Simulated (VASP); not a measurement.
A run of VASP 6.6.1 is set up as follows.

The input INCAR:

```
PREC = Accurate
ENCUT = 750
EDIFF = 1E-6
ISMEAR = 0
SIGMA = 0.01
LREAL = False
LASPH = True
NELM = 120
ALGO = Normal
ISIF = 2
LWAVE = False
LCHARG = False
GGA = PE
NBANDS = 17
GGA_COMPAT = False
```

Contents of KPOINTS:

```
Automatic mesh
0
Gamma
  8 8 8
```

File POSCAR:

```
LiMgBN2
1.0
   -1.9096560000      1.9096560000      4.4435220000
    1.9096560000     -1.9096560000      4.4435220000
    1.9096560000      1.9096560000     -4.4435220000
Li Mg B N
1 1 1 2
Direct
    0.2500000000      0.7500000000      0.5000000000
    0.7500000000      0.2500000000      0.5000000000
    0.5000000000      0.5000000000      0.0000000000
    0.6512630000      0.6512630000      0.0000000000
    0.3487370000      0.3487370000      0.0000000000
```

Potentials or basis: VASP PAW PBE potentials, release 64 (Li_sv, Mg, B, N).

The run is started by

```console
$ cat potpaw_PBE.64/Li_sv/POTCAR potpaw_PBE.64/Mg/POTCAR potpaw_PBE.64/B/POTCAR potpaw_PBE.64/N/POTCAR > POTCAR
$ mpirun -np 1 vasp_std > vasp.out
```

**Question.** Estimate the band gap on the k mesh.

**Answer.** 2.60 eV (least direct gap 3.54 eV).

**Question.** Estimate the largest force.

**Answer.** 0.066 eV/Å.

**Question.** What does it give for the pressure?

**Answer.** -0.5 GPa.

Stress tensor (GPa, compression positive):
```
-0.75  0.00  0.00
 0.00 -0.75  0.00
 0.00  0.00 -0.09
```

A k mesh can miss the band edges.

Cost: the PBE single point behind this (5 atoms in its input) needed 3.6 min (wall time) on one MPI rank of Intel Xeon 8481C. The host was shared with other jobs.
